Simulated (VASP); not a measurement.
Set up this calculation in VASP 6.6.1, as the native input.

* Task: single point
* Functional: PBEsol
* Potentials or basis: VASP PAW PBE potentials, release 64 (Si, C)
* Cutoff: 600 eV
* k mesh: 10 × 10 × 10
* Occupations: gaussian, width 0.02 eV
* Spin: no spin polarisation
* Dipole correction: no
* Further INCAR settings: ALGO = Normal; EDIFF = 1e-06; NBANDS = 11

The structure of SiC lies in POSCAR:

```
SiC
1.0
    0.0000000000      2.1999902527      2.1999902527
    2.1999902527      0.0000000000      2.1999902527
    2.1999902527      2.1999902527      0.0000000000
Si C
1 1
Direct
    0.0000000000      0.0000000000      0.0000000000
    0.2500000000      0.2500000000      0.2500000000
```

These files were run (other wordings do the same):

INCAR

```
ALGO     = Normal         # electronic algorithm
EDIFF    = 1E-6           # SCF threshold, eV
ENCUT    = 600            # plane-wave cutoff, eV
GGA      = PS             # functional
GGA_COMPAT= F            
ISIF     = 2              # what is computed and relaxed
ISMEAR   = 0              # smearing method
LASPH    = T              # aspherical terms in the spheres
LCHARG   = T              # write CHGCAR
LELF     = T              # ELF
LREAL    = F              # projectors in reciprocal space
LVHAR    = T            
LWAVE    = F              # write WAVECAR
NBANDS   = 11             # bands
NELM     = 120            # most SCF steps
PREC     = Accurate       # precision mode
SIGMA    = 0.02           # smearing width, eV
```

KPOINTS

```
k-points
0
Gamma
  10 10 10
```

Potentials or basis: VASP PAW PBE potentials, release 64 (Si, C).

The run is started by

```bash
$ cat potpaw_PBE.64/Si/POTCAR potpaw_PBE.64/C/POTCAR > POTCAR
$ mpirun -np 1 vasp_std > vasp.out
```

Results of the run:

```
Pressure               : -6.0 GPa
Band gap on the k mesh : 1.26 eV (least direct gap 4.41 eV)
```

Caveat: the cell stands under tension; the PAW data sets were made with another functional, which shifts forces and pressure a little.

It took 14 s on 1 thread of Intel(R) Xeon(R) Platinum 8259CL CPU @ 2.50GHz (Skylake/Cascade Lake), on a shared host, peak memory 0.15 GiB.
